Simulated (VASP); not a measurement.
The system is Zn2C.

```
CELL_PARAMETERS angstrom
-0.08593 2.49202 2.49202
2.49202 -0.08593 2.49202
2.49202 2.49202 -0.08593
ATOMIC_POSITIONS crystal
C 0.00000 0.00000 0.00000
Zn 0.25107 0.25107 0.25107
Zn 0.74893 0.74893 0.74893
```

This cell differs from its parent crystal: strain along [111] -5.0%.

Base run:

* Program: VASP 6.6.1
* Functional: r2SCAN
* Potentials or basis: VASP PAW PBE potentials, release 64 (C, Zn)
* Cutoff: 660 eV
* k mesh: 8 × 8 × 8
* Occupations: fermi-dirac, width 0.02 eV
* Spin: no spin polarisation

Its results: band gap on the k mesh 0.19 eV; pressure 9.4 GPa.

**Question.** The run is repeated on the same cell with these changes: functional from r2SCAN to PBE; cutoff from 660 eV to 600 eV. What comes out?

**Answer.** Band gap on the k mesh 0.03 eV; pressure 14.0 GPa.

Caveats: the cell stands under pressure; the structure was generated, so it needn't be the stable form of Zn2C; the PAW data sets were made with another functional, which shifts forces and pressure a little (at least some runs).

Wall time of the runs with 3 atoms in the input: PBE single point, 37 s on one MPI rank of Intel Xeon 8481C; r2SCAN single point, 6.8 min on one MPI rank of Intel Xeon (Emerald Rapids). Launch command: `mpirun -np 1 vasp_std > vasp.out`. The times give a sense of scale, and aren't a controlled comparison. The hosts were shared with other jobs.
